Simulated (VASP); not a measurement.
# As3P2 (P-3m1) in VASP: a series of runs, part 2 of 2

VASP 6.6.1. Earlier steps stand in the parts before.

**3. Relaxation of cell and atoms, PBE**

This run uses another cell than the first one, of 18.94 Å³/atom.

INCAR

```
ALGO     = Normal         # electronic algorithm
EDIFF    = 1E-7           # SCF threshold, eV
EDIFFG   = -0.04          # ionic threshold
ENCUT    = 600            # plane-wave cutoff, eV
GGA      = PE             # functional
IBRION   = 2              # ionic algorithm
ISIF     = 3              # what is computed and relaxed
ISMEAR   = 0              # smearing method
LASPH    = T              # aspherical terms in the spheres
LCHARG   = F              # write CHGCAR
LREAL    = F              # projectors in reciprocal space
LWAVE    = F              # write WAVECAR
NELM     = 100            # most SCF steps
NSW      = 90             # ionic steps
PREC     = Accurate       # precision mode
SIGMA    = 0.1            # smearing width, eV
```

KPOINTS

```
k-points
0
Gamma
  6 6 4
```

POSCAR

```
As3P2
1.0
    4.1270222507      0.0000000000      0.0000000000
   -2.0635111254      3.5741061111      0.0000000000
    0.0000000000      0.0000000000      6.4209762429
P As
2 3
Direct
    0.3333333333      0.6666666667      0.2450000000
    0.6666666667      0.3333333333      0.7550000000
    0.0000000000      0.0000000000      0.0000000000
    0.3333333333      0.6666666667      0.6450000000
    0.6666666667      0.3333333333      0.3550000000
```

Potentials or basis: VASP PAW PBE potentials, release 64 (P, As).

Command:

```
cat potpaw_PBE.64/P/POTCAR potpaw_PBE.64/As/POTCAR > POTCAR
mpirun -np 1 vasp_std > vasp.out
```

OUTCAR:

```text
EDIFF = 1E-7
   EDIFFG = -0.04
   ENCUT = 600
   GGA = PE
   IBRION = 2
   ISIF = 3
   ISMEAR = 0
   LASPH = T
   LREAL = F
   NELM = 100
   NSW = 90
   PREC = Accurate

 ion  position               nearest neighbor table
   1  0.333  0.667  0.245-   5 2.49   5 2.49   5 2.49   4 2.57   3 2.86   3 2.86   3 2.86
   2  0.667  0.333  0.755-   4 2.49   4 2.49   4 2.49   5 2.57   3 2.86   3 2.86   3 2.86
   3  0.000  0.000  0.000-   1 2.86   2 2.86   2 2.86   1 2.86   2 2.86   1 2.86
   4  0.333  0.667  0.645-   2 2.49   2 2.49   2 2.49   1 2.57
   5  0.667  0.333  0.355-   1 2.49   1 2.49   1 2.49   2 2.57

  LATTYP: Found a hexagonal cell.
 ALAT       =     4.1270222507
 C/A-ratio  =     1.5558375635

  Lattice vectors:

 A1 = (   4.1270222507,   0.0000000000,   0.0000000000)
 A2 = (  -2.0635111254,   3.5741061111,   0.0000000000)
 A3 = (   0.0000000000,   0.0000000000,   6.4209762429)

Analysis of symmetry for initial positions (statically):
=====================================================================
 Subroutine PRICEL returns:
 Original cell was already a primitive cell.

 Routine SETGRP: Setting up the symmetry group for a
 hexagonal supercell.

 Subroutine GETGRP returns: Found 12 space group operations
[... 175 lines left out ...]

  FORCE on cell =-STRESS in cart. coord.  units (eV):
  Direction    XX          YY          ZZ          XY          YZ          ZX
  --------------------------------------------------------------------------------------
  -------------------------------------------------------------------------------------
  Total        3.3501382      3.3501382      1.2932782     -0.0000000      0.0000000     -0.0000000
  in kB       56.6719284     56.6719284     21.8774763     -0.0000000      0.0000000     -0.0000000
  external PRESSURE =      45.0737777 kB  Pullay stress =       0.0000000 kB
[... 98 lines left out ...]
  FREE ENERGIE OF THE ION-ELECTRON SYSTEM (eV)
  ---------------------------------------------------
  free  energy   TOTEN  =       -22.1914386967 eV

  energy  without entropy=      -22.1815732297  energy(sigma->0) =      -22.18650596

[... ionic steps 4 to 18 ...]

--------------------------------------- Ionic step       19  -------------------------------------------

 number of electron      24.9999998 magnetization

------------------------ aborting loop because EDIFF is reached ----------------------------------------
[... 73 lines left out ...]
--------------------------------------- Ionic step       21  -------------------------------------------

 number of electron      24.9999999 magnetization

 Free energy of the ion-electron system (eV)
  ---------------------------------------------------
  ext. energy  EPLUGINS =         0.00000000
  ---------------------------------------------------
  free energy    TOTEN  =       -22.33146250 eV

  energy without entropy =      -22.32423735  energy(sigma->0) =      -22.32784992

 E-fermi :   6.0934     XC(G=0): -10.1843

 val. band max:        6.0663453875   @ k =   0.0000   0.0000   0.5000
 cond. band min:       6.1442507942   @ k =   0.0000   0.0000   0.2500
 fundamental gap:      0.0779054067
 Fermi energy:         6.0933974908

 k-point     1 :       0.0000    0.0000    0.0000
  band No.  band energies     occupation
      1      -8.8767      2.00000
      2      -6.4855      2.00000
      3      -4.3286      2.00000
      4      -1.4427      2.00000
      5       0.6646      2.00000
      6       1.5755      2.00000
[... 477 lines left out ...]
  FREE ENERGIE OF THE ION-ELECTRON SYSTEM (eV)
  ---------------------------------------------------
  free  energy   TOTEN  =       -22.3314625035 eV

  energy  without entropy=      -22.3242373453  energy(sigma->0) =      -22.32784992

 reached required accuracy - stopping structural energy minimisation
```

CONTCAR:

```text
As3P2
   1.00000000000000
     4.3226569978871545   -0.0000000000027003    0.0000000000000001
    -2.1613284989982851    3.7435307720298052   -0.0000000000000001
     0.0000000000000001   -0.0000000000000002    6.1191876329127917
  P               As
     2     3
Direct
     0.3333333332999970    0.6666666667000030    0.2498811063537450
     0.6666666667000030    0.3333333332999970    0.7501188936462549
     0.0000000000000000    0.0000000000000000    0.0000000000000000
     0.3333333332999970    0.6666666667000030    0.6912881019302282
     0.6666666667000030    0.3333333332999970    0.3087118980697717

  0.00000000E+00  0.00000000E+00  0.00000000E+00
  0.00000000E+00  0.00000000E+00  0.00000000E+00
  0.00000000E+00  0.00000000E+00  0.00000000E+00
  0.00000000E+00  0.00000000E+00  0.00000000E+00
  0.00000000E+00  0.00000000E+00  0.00000000E+00
```

Run time: 14 min. Hardware: 1 thread of Oxide Virtual Turin-like, shared host; peak memory 0.25 GiB.

What came out:

| Quantity | Value |
| --- | --- |
| Free energy | -22.3315 eV |
| Relaxed volume | 19.80 Å³/atom |
| Relaxed cell | a = 4.323 Å, b = 4.323 Å, c = 6.119 Å, α = 90.00°, β = 90.00°, γ = 120.00° |
| Space group after relaxing (to 0.1 Å) | P-3m1 (No. 164) |
| Energy gained by relaxing | 51.9 meV/atom |
| Ionic steps | 21 |
| Pressure after relaxing | 0.2 GPa |
| Largest force after relaxing | 0.017 eV/Å |
| Band gap on the k mesh | zero (an odd number of electrons rules out a gap without spin polarisation) |

Forces on the atoms (eV/Å):
```
P    0.000  0.000  0.005
P    0.000  0.000 -0.005
As   0.000  0.000  0.000
As   0.000  0.000  0.017
As   0.000  0.000 -0.017
```

Step by step:
```csv
step,energy change (eV),largest force (eV/Å),pressure (GPa),volume (Å³)
1,0.0000,0.7196,4.51,94.71
2,-0.1160,0.2287,-1.71,102.19
3,-0.1195,0.2963,-0.88,101.02
4,-0.1473,0.2465,-0.68,100.27
5,-0.1865,0.2783,0.14,97.96
6,-0.2027,0.2076,-0.07,97.91
7,-0.2123,0.1717,-0.17,97.84
8,-0.2182,0.1317,0.44,97.24
9,-0.2189,0.1120,0.72,96.99
10,-0.2223,0.1054,0.57,97.29
11,-0.2290,0.0816,0.12,98.19
12,-0.2273,0.0466,-0.72,100.02
13,-0.2306,0.0642,-0.25,98.97
14,-0.2367,0.0654,-0.33,99.15
15,-0.2501,0.0546,-0.54,99.67
16,-0.2494,0.1005,-0.90,100.65
17,-0.2550,0.0643,-0.71,100.11
18,-0.2577,0.0677,0.41,98.65
19,-0.2582,0.0664,0.10,99.03
20,-0.2590,0.0470,0.12,99.03
21,-0.2595,0.0170,0.16,99.02
```

Final structure:
```xyz
5
Lattice="4.3227 0.0000 0.0000 -2.1613 3.7435 0.0000 0.0000 0.0000 6.1192" Properties=species:S:1:pos:R:3 pbc="T T T"
P     0.0000    2.4957    1.5291
P     2.1613    1.2478    4.5901
As    0.0000    0.0000    0.0000
As    0.0000    2.4957    4.2301
As    2.1613    1.2478    1.8891
```

Levels at points of the mesh, in eV from the Fermi level:
| k point | band 8 | band 9 | band 10 | band 11 | band 12 | band 13 | band 14 | band 15 | band 16 |
| --- | --- | --- | --- | --- | --- | --- | --- | --- | --- |
| (0.00, 0.00, 0.00) | -3.90 | -3.08 | -3.08 | -2.42 | -2.42 | -1.23 | -0.51 | 0.97 | 0.97 |
| (0.50, 0.00, 0.00) | -4.00 | -3.46 | -2.96 | -1.92 | -0.53 | 1.96 | 2.07 | 2.20 | 2.92 |
| (0.00, 0.00, 0.50) | -4.19 | -3.53 | -3.53 | -2.30 | -2.30 | -1.52 | -0.03 | -0.03 | 0.60 |
| (0.50, 0.00, 0.50) | -4.23 | -3.32 | -3.07 | -1.41 | -0.95 | 0.68 | 1.10 | 1.55 | 3.20 |

Caveat: an odd number of electrons without spin polarisation forces a metal; a magnetic or distorted state may lie lower.

**4. Single point, PBE**

This run uses another cell than the first one, of 22.08 Å³/atom.

INCAR

```
SYSTEM = As3P2
PREC = Accurate
ENCUT = 520
EDIFF = 1E-6
ISMEAR = 0
SIGMA = 0.1
LREAL = .False.
LASPH = .True.
NELM = 80
ALGO = Fast
ISIF = 2
LWAVE = .False.
LCHARG = .True.
GGA = PE
LELF = .True.
LVHAR = .True.
NBANDS = 20
```

KPOINTS

```
regular mesh
0
Gamma
  12 12 6
  0 0 0
```

POSCAR

```
As3P2
1.0
    4.7129064880      0.0000000000      0.0000000000
   -2.3564532440      4.0814967443      0.0000000000
    0.0000000000      0.0000000000      5.7390529220
P As
2 3
Direct
    0.3333333333      0.6666666667      0.1927274999
    0.6666666667      0.3333333333      0.8072725001
    0.0000000000      0.0000000000      0.0000000000
    0.3333333333      0.6666666667      0.7838000222
    0.6666666667      0.3333333333      0.2161999778
```

Command:

```
cat potpaw_PBE.64/P/POTCAR potpaw_PBE.64/As/POTCAR > POTCAR
mpirun -np 1 vasp_std > vasp.out
```

It took 4.7 min on 1 thread of Oxide Virtual Turin-like, shared host; peak memory 0.33 GiB.

Results (log left out):

```yaml
Free_energy: -22.7031 eV
Pressure: 0.1 GPa
Largest_force: 0.014 eV/Å
Band_gap_on_the_k_mesh: zero (an odd number of electrons rules out a gap without spin polarisation)
```

Forces in eV/Å, atoms in the order of the input:
```
P    0.000  0.000  0.014
P    0.000  0.000 -0.014
As   0.000  0.000  0.000
As   0.000  0.000 -0.013
As   0.000  0.000  0.013
```

Levels at points of the mesh, in eV from the Fermi level:
```csv
k point,band 9,band 10,band 11,band 12,band 13,band 14,band 15,band 16
"(0.00, 0.00, 0.00)",-4.00,-4.00,-2.09,-2.09,-1.87,-0.22,1.32,1.32
"(0.50, 0.00, 0.00)",-2.92,-2.81,-1.36,-0.67,0.78,1.38,2.56,2.98
"(0.00, 0.00, 0.50)",-3.94,-3.57,-2.56,-2.56,-1.22,-0.11,0.55,0.82
"(0.50, 0.00, 0.50)",-2.88,-2.22,-0.72,-0.61,0.70,1.16,1.49,1.92
```

Caveat: this functional lacks dispersion, which binds layers or chains, so the pressure and a relaxed spacing across them are unreliable; an odd number of electrons without spin polarisation forces a metal; a magnetic or distorted state may lie lower.

**5. Single point, PBE**

This run uses another cell than the first one, of 22.08 Å³/atom.

INCAR

```
  PREC = Accurate
  ENCUT = 520
  EDIFF = 1E-6
  ISMEAR = 0
  SIGMA = 0.1
  LREAL = F
  LASPH = T
  NELM = 80
  ALGO = Fast
  ISIF = 2
  LWAVE = F
  LCHARG = T
  GGA = PE
  LELF = T
  LVHAR = T
  NBANDS = 20
```

KPOINTS

```
regular mesh
0
Gamma
  12 12 8
```

POSCAR is that of step 4.

Potentials or basis: VASP PAW PBE potentials, release 64 (P, As).

Command:

```
cat potpaw_PBE.64/P/POTCAR potpaw_PBE.64/As/POTCAR > POTCAR
mpirun -np 1 vasp_std > vasp.out
```

OUTCAR:

```text
PREC = Accurate
   ENCUT = 520
   EDIFF = 1E-6
   ISMEAR = 0
   LREAL = F
   LASPH = T
   NELM = 80
   ISIF = 2
   GGA = PE

 ion  position               nearest neighbor table
   1  0.333  0.667  0.193-   4 2.35   5 2.72   5 2.72   5 2.72   3 2.94   3 2.94   3 2.94
   2  0.667  0.333  0.807-   5 2.35   4 2.72   4 2.72   4 2.72   3 2.94   3 2.94   3 2.94
   3  0.000  0.000  0.000-   1 2.94   2 2.94   2 2.94   1 2.94   2 2.94   1 2.94
   4  0.333  0.667  0.784-   1 2.35   2 2.72   2 2.72   2 2.72
   5  0.667  0.333  0.216-   2 2.35   1 2.72   1 2.72   1 2.72

  LATTYP: Found a hexagonal cell.
 ALAT       =     4.7129064880
 C/A-ratio  =     1.2177311255

  Lattice vectors:

 A1 = (   4.7129064880,   0.0000000000,   0.0000000000)
 A2 = (  -2.3564532440,   4.0814967443,   0.0000000000)
 A3 = (   0.0000000000,   0.0000000000,   5.7390529220)

Analysis of symmetry for initial positions (statically):
=====================================================================
 Subroutine PRICEL returns:
 Original cell was already a primitive cell.

[... 176 lines left out ...]
 E-fermi :   4.9877     XC(G=0):  -9.4562

 val. band max:        4.9865093089   @ k =  -0.2500  -0.4167   0.1250
 cond. band min:       4.9895977363   @ k =   0.3333   0.2500   0.1250
 fundamental gap:      0.0030884273
 Fermi energy:         4.9876507898

 k-point     1 :       0.0000    0.0000    0.0000
  band No.  band energies     occupation
      1     -10.1519      2.00000
      2      -6.0969      2.00000
      3      -4.6695      2.00000
      4      -3.9616      2.00000
      5      -0.9612      2.00000
      6      -0.3288      2.00000
[... 541 lines left out ...]
     19       8.7494      0.00000
     20      10.7647      0.00000

 [... further k-points ...]

------------------------ aborting loop because EDIFF is reached ----------------------------------------

  FORCE on cell =-STRESS in cart. coord.  units (eV):
  Direction    XX          YY          ZZ          XY          YZ          ZX
  --------------------------------------------------------------------------------------
  -------------------------------------------------------------------------------------
  Total        0.0473459      0.0473459      0.0549650      0.0000000      0.0000000      0.0000000
  in kB        0.6871384      0.6871384      0.7977163      0.0000000      0.0000000      0.0000000
  external PRESSURE =       0.7239977 kB  Pullay stress =       0.0000000 kB

 VOLUME and BASIS-vectors are now :
 -----------------------------------------------------------------------------
  energy-cutoff  :      520.00
  volume of cell :      110.39
      direct lattice vectors                 reciprocal lattice vectors
     4.712906488  0.000000000  0.000000000     0.212183289  0.122504079  0.000000000
    -2.356453244  4.081496744  0.000000000     0.000000000  0.245008158  0.000000000
     0.000000000  0.000000000  5.739052922     0.000000000  0.000000000  0.174244778

 POSITION                                       TOTAL-FORCE (eV/Angst)
 -----------------------------------------------------------------------------------
     -0.00000      2.72100      1.10607         0.000000      0.000000      0.009816
      2.35645      1.36050      4.63298        -0.000000     -0.000000     -0.009816
      0.00000      0.00000      0.00000         0.000000      0.000000      0.000000
     -0.00000      2.72100      4.49827         0.000000      0.000000     -0.006066
      2.35645      1.36050      1.24078        -0.000000      0.000000      0.006066
 -----------------------------------------------------------------------------------
    total drift:                               -0.000000     -0.000000     -0.000000

  FREE ENERGIE OF THE ION-ELECTRON SYSTEM (eV)
  ---------------------------------------------------
  free  energy   TOTEN  =       -22.7029442236 eV

  energy  without entropy=      -22.6909879025  energy(sigma->0) =      -22.69696606
```

stdout:

```text
POSCAR found type information on POSCAR P As
 POSCAR found :  2 types and       5 ions
 scaLAPACK will be used
 LDA part: xc-table for (Slater+PW92), standard interpolation
 POSCAR, INCAR and KPOINTS ok, starting setup
 FFT: planning ... GRIDC
 FFT: planning ... GRID_SOFT
 FFT: planning ... GRID
 WAVECAR not read
 entering main loop
```

It took 3.5 min on 1 thread of Oxide Virtual Turin-like, shared host; peak memory 0.38 GiB.

What came out:

- Free energy: -22.7029 eV
- Pressure: 0.1 GPa
- Largest force: 0.010 eV/Å
- Band gap on the k mesh: zero (an odd number of electrons rules out a gap without spin polarisation)

Forces on the atoms (eV/Å):
```
P    0.000  0.000  0.010
P    0.000  0.000 -0.010
As   0.000  0.000  0.000
As   0.000  0.000 -0.006
As   0.000  0.000  0.006
```

Levels at points of the mesh, in eV from the Fermi level:
| k point | band 10 | band 11 | band 12 | band 13 | band 14 | band 15 |
| --- | --- | --- | --- | --- | --- | --- |
| (0.00, 0.00, 0.00) | -4.00 | -2.09 | -2.09 | -1.87 | -0.22 | 1.32 |
| (0.50, 0.00, 0.00) | -2.82 | -1.36 | -0.68 | 0.78 | 1.38 | 2.56 |
| (0.00, 0.00, 0.50) | -3.57 | -2.56 | -2.56 | -1.22 | -0.11 | 0.55 |
| (0.50, 0.00, 0.50) | -2.23 | -0.73 | -0.61 | 0.70 | 1.16 | 1.49 |

Caveat: this functional lacks dispersion, which binds layers or chains, so the pressure and a relaxed spacing across them are unreliable; an odd number of electrons without spin polarisation forces a metal; a magnetic or distorted state may lie lower.

**6. Overview**

```csv
task,cell,k mesh,cutoff (eV),gap on the mesh (eV),pressure (GPa),largest force (eV/Å)
single point,"a = 4.327, b = 4.327, c = 6.110 Å, angles 90.0, 90.0, 120.0°, 5 atoms, atomic positions A",6 × 6 × 4,520,none,0.2,0.03
relaxation of cell and atoms,"relaxed from a = 4.127, b = 4.127, c = 6.421 Å, angles 90.0, 90.0, 120.0°, 5 atoms, atomic positions B",6 × 6 × 4,600,none,0.2,0.02
single point,"a = 4.713, b = 4.713, c = 5.739 Å, angles 90.0, 90.0, 120.0°, 5 atoms, atomic positions C",12 × 12 × 6,520,none,0.1,0.01
single point,"a = 4.713, b = 4.713, c = 5.739 Å, angles 90.0, 90.0, 120.0°, 5 atoms, atomic positions C",12 × 12 × 8,520,none,0.1,0.01
```

Alike in all rows: level PBE; potentials or basis VASP PAW PBE potentials, release 64 (P, As); no spin polarisation; smearing gaussian 0.1 eV.

Caveats: an odd number of electrons without spin polarisation forces a metal; a magnetic or distorted state may lie lower; this functional lacks dispersion, which binds layers or chains, so the pressure and a relaxed spacing across them are unreliable (at least some runs).

Total energies depend on the potentials used, so only differences within one code and one set of settings carry meaning.

The gap in the log of VASP goes by the Fermi energy; the results here count the filled bands.